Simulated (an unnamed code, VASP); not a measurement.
# TeRu4Rh in VASP and in the unnamed code

The input INCAR:

```
PREC = Accurate ; ENCUT = 520
EDIFF = 1E-6 ; ISMEAR = 0
SIGMA = 0.1 ; LREAL = F
LASPH = T ; NELM = 80
ALGO = Normal ; ISIF = 2
LWAVE = F ; LCHARG = F
GGA = PE ; NBANDS = 48
```

File KPOINTS:

```
regular mesh
0
Gamma
  4 4 4
```

POSCAR

```
TeRu4Rh
1.0
    0.0000000000      3.5852616947      3.5852616947
    3.5852616947      0.0000000000      3.5852616947
    3.5852616947      3.5852616947      0.0000000000
Te Ru Rh
1 4 1
Direct
    0.7500000000      0.7500000000      0.7500000000
    0.3750000000      0.8750000000      0.3750000000
    0.3750000000      0.3750000000      0.8750000000
    0.3750000000      0.3750000000      0.3750000000
    0.8750000000      0.3750000000      0.3750000000
    0.0000000000      0.0000000000      0.0000000000
```

Input for the unnamed code:

```yaml
crystal:
  lattice:
    - [0.0, 3.5852616947, 3.5852616947]
    - [3.5852616947, 0.0, 3.5852616947]
    - [3.5852616947, 3.5852616947, 0.0]
  atoms:
    - { symbol: Te, position: [0.75, 0.75, 0.75] }
    - { symbol: Ru, position: [0.375, 0.875, 0.375] }
    - { symbol: Ru, position: [0.375, 0.375, 0.875] }
    - { symbol: Ru, position: [0.375, 0.375, 0.375] }
    - { symbol: Ru, position: [0.875, 0.375, 0.375] }
    - { symbol: Rh, position: [0.0, 0.0, 0.0] }
basis:
  ecutwfc: 420
kpoints:
  mp_grid: { grid: [4, 4, 4] }
hamiltonian:
  xc: pbe
scf:
  occupations: { method: gaussian, width: 0.1 }
  lower_state_search: "off"
output:
  forces: true
  stress: true
  eigenvalues: true
```

Alike in both runs: task single point; functional PBE; k mesh 4 × 4 × 4; occupations gaussian, width 0.1 eV; no spin polarisation.

|  | VASP | unnamed code |
| --- | --- | --- |
| version | VASP 6.6.1 | unnamed code |
| potentials or method | VASP PAW PBE potentials, release 64 (Te, Ru_pv, Rh_pv) | scalar-relativistic, plane waves, PAW |
| plane-wave cutoff (eV) | 520 | 420 |
| valence electrons in the cell | 77 | 97 |

|  | VASP | unnamed code | unnamed code less VASP |
| --- | --- | --- | --- |
| gap on the k mesh at the Fermi level (eV) | none | none | - |
| pressure (GPa) | 9.9 | 10.0 | +0.02 |

A gap of «none» marks a metal or a gap that the smearing closes. VASP's potentials hold 77 valence electrons a cell and the unnamed code's 97, so a difference there can come from the potentials and not from the codes.

The k mesh is coarse, so the values compare programs but aren't converged. Spin-orbit coupling is off throughout.

Time and hardware:

- unnamed code: 4 s of wall time on 1 thread of an Arm Neoverse V2, started by `dft run input.yaml --threads 1 --pin off --max-ram 2560MiB --backend cpu --events-out ev --progress --plain --runs-dir out`.

Each run was timed once on a host shared with other jobs, which can slow it. A time includes anything else that the run computed. The unnamed code was a development build.
